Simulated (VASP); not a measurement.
A run of VASP 6.6.1:

The input INCAR:

```
PREC = Accurate
ENCUT = 520
EDIFF = 1E-6
ISMEAR = -1
SIGMA = 0.05
LREAL = Auto
LASPH = True
NELM = 60
ALGO = Normal
ISIF = 2
LWAVE = False
LCHARG = False
GGA = PS
NELECT = 636.0
ISYM = 0
NBANDS = 361
NCORE = 4
```

File KPOINTS:

```
Automatic mesh
0
Gamma
  1 1 1
  0.25 0.25 0.25
```

The input POSCAR:

```
Sn25O48
1.0
    9.5380920000      0.0000000000      0.0000000000
    0.0000000000      9.5380920000      0.0000000000
    0.0000000000      0.0000000000      9.6363030000
Sn O
25 48
Direct
    0.9832240000      0.9993280000      0.0116090000
    0.0062320000      0.9970700000      0.3340620000
    0.9832240000      0.9993240000      0.6564160000
    0.9896150000      0.5082620000      0.0051790000
    0.0073690000      0.4976140000      0.3340460000
    0.9896780000      0.5081000000      0.6629290000
    0.5148430000      0.9946370000      0.0051660000
    0.4971120000      0.0051180000      0.3340380000
    0.5149060000      0.9944690000      0.6628920000
    0.5211010000      0.5035250000      0.0116350000
    0.4981840000      0.5057040000      0.3340150000
    0.5211140000      0.5035130000      0.6564770000
    0.2520980000      0.2512590000      0.1710510000
    0.2523250000      0.2514500000      0.4970590000
    0.2235590000      0.1150640000      0.8336960000
    0.2522670000      0.7515050000      0.1671470000
    0.2521140000      0.7513450000      0.5009240000
    0.2521790000      0.7513310000      0.8340370000
    0.7522650000      0.2515110000      0.1709030000
    0.7521520000      0.2513360000      0.4971680000
    0.7522160000      0.2513990000      0.8340350000
    0.7521510000      0.7513040000      0.1726000000
    0.7523380000      0.7514030000      0.4954830000
    0.7522400000      0.7513620000      0.8340410000
    0.2810470000      0.3872460000      0.8344270000
    0.1402430000      0.1448280000      0.0222260000
    0.1556650000      0.1526590000      0.3340920000
    0.1401510000      0.1448670000      0.6452440000
    0.1552820000      0.6524700000      0.9970390000
    0.1610100000      0.6493910000      0.3338840000
    0.1553410000      0.6522500000      0.6710430000
    0.6605900000      0.1523910000      0.0017800000
    0.6477960000      0.1589320000      0.3338780000
    0.6605030000      0.1523570000      0.6663100000
    0.6565420000      0.6600110000      0.0016090000
    0.6534200000      0.6554210000      0.3341280000
    0.6564550000      0.6600500000      0.6662690000
    0.3643430000      0.3578750000      0.0230070000
    0.3486460000      0.3502150000      0.3340170000
    0.3642270000      0.3579280000      0.6457490000
    0.3490810000      0.8505720000      0.9969710000
    0.3433290000      0.8535080000      0.3341860000
    0.3491380000      0.8503500000      0.6710970000
    0.8440210000      0.3503640000      0.0017430000
    0.8564940000      0.3439690000      0.3341940000
    0.8439350000      0.3503350000      0.6663090000
    0.8480050000      0.8426750000      0.0018130000
    0.8510040000      0.8473550000      0.3339550000
    0.8479270000      0.8427020000      0.6664690000
    0.0992430000      0.4055580000      0.1622980000
    0.0995590000      0.4058270000      0.5057560000
    0.0763280000      0.4116390000      0.8341500000
    0.0929260000      0.8964230000      0.1662100000
    0.0923830000      0.8957890000      0.5019220000
    0.1125960000      0.9260520000      0.8339350000
    0.6087970000      0.4099440000      0.1760400000
    0.6081300000      0.4092860000      0.4920140000
    0.5967070000      0.4052160000      0.8340580000
    0.6005300000      0.9029620000      0.1728380000
    0.6006180000      0.9029990000      0.4951820000
    0.6049490000      0.8998610000      0.8340800000
    0.4048530000      0.0968620000      0.1623390000
    0.4051740000      0.0971400000      0.5057880000
    0.4283260000      0.0912470000      0.8339310000
    0.4120100000      0.6070640000      0.1661900000
    0.4114570000      0.6064210000      0.5018300000
    0.3917890000      0.5765610000      0.8341460000
    0.8963040000      0.0935820000      0.1761050000
    0.8956370000      0.0929330000      0.4919750000
    0.9077080000      0.0975260000      0.8340090000
    0.9038660000      0.5997430000      0.1728920000
    0.9039640000      0.5997870000      0.4952550000
    0.8995650000      0.6028900000      0.8340050000
```

Potentials or basis: VASP PAW PBE potentials, release 64 (Sn_d, O).

Command:

```console
$ cat potpaw_PBE.64/Sn_d/POTCAR potpaw_PBE.64/O/POTCAR > POTCAR
$ mpirun -np 4 vasp_std > vasp.out
```

Hardware: 4 MPI ranks on Intel(R) Xeon(R) Platinum 8259CL CPU @ 2.50GHz (Skylake/Cascade Lake), on a shared host.

**Question.** How long does it take, and how much memory?

**Answer.** It took 11 min on 4 MPI ranks on Intel(R) Xeon(R) Platinum 8259CL CPU @ 2.50GHz (Skylake/Cascade Lake) (shared host), peak memory 0.4 GiB a rank. Counts: scf iterations 17, k points 4.
